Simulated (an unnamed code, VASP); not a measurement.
One calculation of W, two programs

INCAR

```
ALGO = Fast
EDIFF = 1E-7
ENCUT = 520
GGA = PS
ISIF = 2
ISMEAR = 0
LASPH = True
LCHARG = False
LREAL = False
LWAVE = False
NBANDS = 13
NELM = 60
PREC = Accurate
SIGMA = 0.15
```

Contents of KPOINTS:

```
k-points
0
Gamma
  20 20 20
```

POSCAR

```
W
1.0
    0.0000000000      2.0909000000      2.0909000000
    2.0909000000      0.0000000000      2.0909000000
    2.0909000000      2.0909000000      0.0000000000
W
1
Direct
    0.0000000000      0.0000000000      0.0000000000
```

Input for the unnamed code:

```yaml
crystal:
  lattice:
    - [0.0, 2.0909, 2.0909]
    - [2.0909, 0.0, 2.0909]
    - [2.0909, 2.0909, 0.0]
  atoms:
    - { symbol: W, position: [0.0, 0.0, 0.0] }
basis:
  ecutwfc: 420
kpoints:
  mp_grid: { grid: [20, 20, 20] }
hamiltonian:
  xc: pbesol
scf:
  occupations: { method: gaussian, width: 0.15 }
output:
  forces: true
  stress: true
  eigenvalues: true
```

Change from the starting cell: strain +0.030 along x and y, +0.030 along z, atoms carried along.

Alike in both runs: task single point; functional PBEsol; k mesh 20 × 20 × 20; occupations gaussian, width 0.15 eV; no spin polarisation.

|  | VASP | unnamed code |
| --- | --- | --- |
| version | VASP 6.6.1 | unnamed code |
| potentials or method | VASP PAW PBE potentials, release 64 (W_sv) | scalar-relativistic, plane waves, PAW |
| plane-wave cutoff (eV) | 520 | 420 |
| valence electrons in the cell | 14 | 14 |

|  | VASP | unnamed code | unnamed code less VASP |
| --- | --- | --- | --- |
| gap on the k mesh at the Fermi level (eV) | none | none | - |
| pressure (GPa) | -30.5 | -30.7 | -0.22 |

VASP's potentials were made for PBE, not for PBEsol. A gap of «none» marks a metal or a gap that the smearing closes. Both programs put the cell under strong tension, so it lies far from rest at this level.

Spin-orbit coupling is off throughout. Noted on VASP's run: the cell as given lies far from equilibrium.

Run times:

- unnamed code: 2.6 s of wall time on 1 thread of an Arm Neoverse V2, started by `dft run input.yaml --threads 1 --pin off --max-ram 2560MiB --backend cpu --events-out ev --progress --plain --runs-dir out`.

Each run was timed once on a shared host, so it is rough. A run may also have computed things that aren't shown. The unnamed code was a development build.
